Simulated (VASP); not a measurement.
A run of VASP 6.6.1 is set up as follows.

The input INCAR:

```
SYSTEM = TmO4
ALGO = Normal
EDIFF = 1E-6
ENCUT = 520
GGA = PE
ISIF = 2
ISMEAR = 0
LASPH = .True.
LCHARG = .True.
LELF = .True.
LREAL = .False.
LVHAR = .True.
LWAVE = .False.
NBANDS = 32
NELM = 60
PREC = Accurate
SIGMA = 0.1
```

KPOINTS

```
k-points
0
Gamma
  4 4 4
  0 0 0
```

File POSCAR:

```
TmO4
1.0
    3.9028453400      0.0000000000      0.0000000000
    0.0000000000      3.9028453400      0.0000000000
    0.0000000000      0.0000000000      3.9028453400
Tm O
1 4
Direct
    0.0000000000      0.0000000000      0.0000000000
    0.5000000000      0.0000000000      0.0000000000
    0.0000000000      0.5000000000      0.0000000000
    0.0000000000      0.0000000000      0.5000000000
    0.5000000000      0.5000000000      0.5000000000
```

Potentials or basis: VASP PAW PBE potentials, release 64 (Tm, O).

Launch:

```console
$ cat potpaw_PBE.64/Tm/POTCAR potpaw_PBE.64/O/POTCAR > POTCAR
$ mpirun -np 1 vasp_std > vasp.out
```

Estimate the pressure.

29.1 GPa.

Caveat: the k points lie up to 0.40 Å⁻¹ apart; spin-orbit coupling is left out, which moves the levels of the heavy elements; an odd number of electrons without spin polarisation forces a metal; a magnetic or distorted state may lie lower; the run has no spin polarisation; without U or exact exchange the f levels are misplaced, which can close gaps and shift moments and volumes. Spin polarisation is off, so any magnetic state and its effect on volume and gap are missing.

Time and hardware: the PBE single point behind this (5 atoms in its input) took 47 s on one MPI rank of Intel Xeon Platinum 8559C (Emerald Rapids). The host was shared, so the time is rough.
